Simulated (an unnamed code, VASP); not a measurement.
YP: VASP beside the unnamed code

INCAR

```
SYSTEM = YP
  PREC = Accurate
  ENCUT = 500
  EDIFF = 1E-6
  ISMEAR = -1
  SIGMA = 0.02
  LREAL = .FALSE.
  LASPH = .TRUE.
  NELM = 120
  ALGO = Normal
  ISIF = 2
  LWAVE = .FALSE.
  LCHARG = .TRUE.
  LELF = .TRUE.
  LVHAR = .TRUE.
  NBANDS = 15
  GGA_COMPAT = .FALSE.
```

KPOINTS

```
Automatic mesh
0
G
  6 6 6
  0 0 0
```

POSCAR

```
YP
1.0
    3.4760620265      0.0000000000      0.0000000000
    0.0000000000      3.4760620265      0.0000000000
    0.0000000000      0.0000000000      3.4760620265
Y P
1 1
Direct
    0.0000000000      0.0000000000      0.0000000000
    0.5000000000      0.5000000000      0.5000000000
```

Input for the unnamed code:

```yaml
crystal:
  lattice:
    - [3.4760620265, 0.0, 0.0]
    - [0.0, 3.4760620265, 0.0]
    - [0.0, 0.0, 3.4760620265]
  atoms:
    - { symbol: "Y", position: [0.0, 0.0, 0.0] }
    - { symbol: P, position: [0.5, 0.5, 0.5] }
kpoints:
  mp_grid: { grid: [6, 6, 6] }
hamiltonian:
  xc: lda
scf:
  occupations: { method: fermi_dirac, width: 0.02 }
  n_extra_bands: 4
output:
  forces: true
  stress: true
  eigenvalues: true
```

Alike in both runs: task single point; functional LDA; k mesh 6 × 6 × 6; occupations fermi-dirac, width 0.02 eV; no spin polarisation.

|  | VASP | unnamed code |
| --- | --- | --- |
| version | VASP 6.6.1 | unnamed code |
| potentials or method | VASP PAW LDA potentials, release 64 (Y_sv, P) | plane waves |
| plane-wave cutoff (eV) | 500 | 420 |
| valence electrons in the cell | 16 | 16 |

```tsv
	VASP	unnamed code	unnamed code less VASP
pressure (GPa)	-5.5	-5.5	-0.02
```

LDA's correlation is that of Perdew and Zunger in VASP and of Perdew and Wang (1992) in the unnamed code.

Cost of the runs:

- unnamed code: 0.66 s of wall time on 4 threads of an Arm Neoverse N1, started by `dft run input.yaml --threads 4 --pin off --max-ram 3686MiB --backend cpu --events-out ev --progress --plain --runs-dir out`.

Each run was timed once on a shared host, so it is rough. A time includes anything else that the run computed. The unnamed code was a development build. These times show the scale of the cost.
